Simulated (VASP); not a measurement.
Here is a VASP 6.6.1 calculation.

Contents of INCAR:

```
PREC = Accurate
ENCUT = 520
EDIFF = 1E-6
ISMEAR = 1
SIGMA = 0.3
LREAL = F
LASPH = T
NELM = 60
ALGO = Normal
ISIF = 2
LWAVE = F
LCHARG = F
NBANDS = 18
```

File KPOINTS:

```
regular mesh
0
Gamma
  10 10 6
```

POSCAR

```
Y
1.0
    3.5392700426      0.0000000000      0.0000000000
   -1.7696350213      3.0650977678      0.0000000000
    0.0000000000      0.0000000000      5.5248319794
Y
2
Direct
    0.3333333333      0.6666666667      0.2500000000
    0.6666666667      0.3333333333      0.7500000000
```

Potentials or basis: VASP PAW LDA potentials, release 64 (Y_sv).

The run is started by

```sh
$ cat potpaw_LDA.64/Y_sv/POTCAR > POTCAR
$ mpirun -np 1 vasp_std > vasp.out
```

(1) Estimate the pressure.

(2) Estimate the band gap on the k mesh.

Answers

(1) -0.2 GPa.

(2) zero (bands 11 and 12 overlap by 1.77 eV).

The LDA single point behind this (2 atoms in its input) took 91 s on one MPI rank of virtual AMD Turin. The host was shared with other jobs, which can slow a run.
